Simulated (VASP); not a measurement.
The system is ZnO.

```
CELL_PARAMETERS angstrom
2.64617 0.00000 0.00000
0.00000 2.64617 0.00000
0.00000 0.00000 2.64617
ATOMIC_POSITIONS crystal
Zn 0.00000 0.00000 0.00000
O 0.50000 0.50000 0.50000
```

Base run:

| Quantity | Value |
| --- | --- |
| Program | VASP 6.6.1 |
| Functional | r2SCAN |
| Potentials or basis | VASP PAW PBE potentials, release 64 (Zn, O) |
| Cutoff | 660 eV |
| k mesh | 8 × 8 × 8 |
| Occupations | fermi-dirac, width 0.02 eV |
| Spin | no spin polarisation |

Its results: band gap on the k mesh zero (bands 9 and 10 overlap by 0.05 eV); pressure 0.8 GPa.

Task: The run is repeated on the same cell with these changes: functional from r2SCAN to HSE06; cutoff from 660 eV to 520 eV; k mesh from 8 × 8 × 8 to 6 × 6 × 6. What comes out?

Result: Band gap on the k mesh 0.81 eV (least direct gap 2.12 eV); pressure 1.3 GPa.

Several settings changed at once.

Caveats: the structure was generated, so it needn't be the stable form of ZnO; the PAW data sets were made with another functional, which shifts forces and pressure a little; semilocal functionals underestimate gaps, and a narrow one can read as zero (at least some runs).

A k mesh can miss the band edges.

Wall time of the runs with 2 atoms in the input: r2SCAN single point, 63 s; HSE06 single point, 19 min. They ran on one MPI rank of virtual AMD Turin. Launch command: `mpirun -np 1 vasp_std > vasp.out`. This isn't a like-for-like benchmark. The hosts were shared with other jobs.
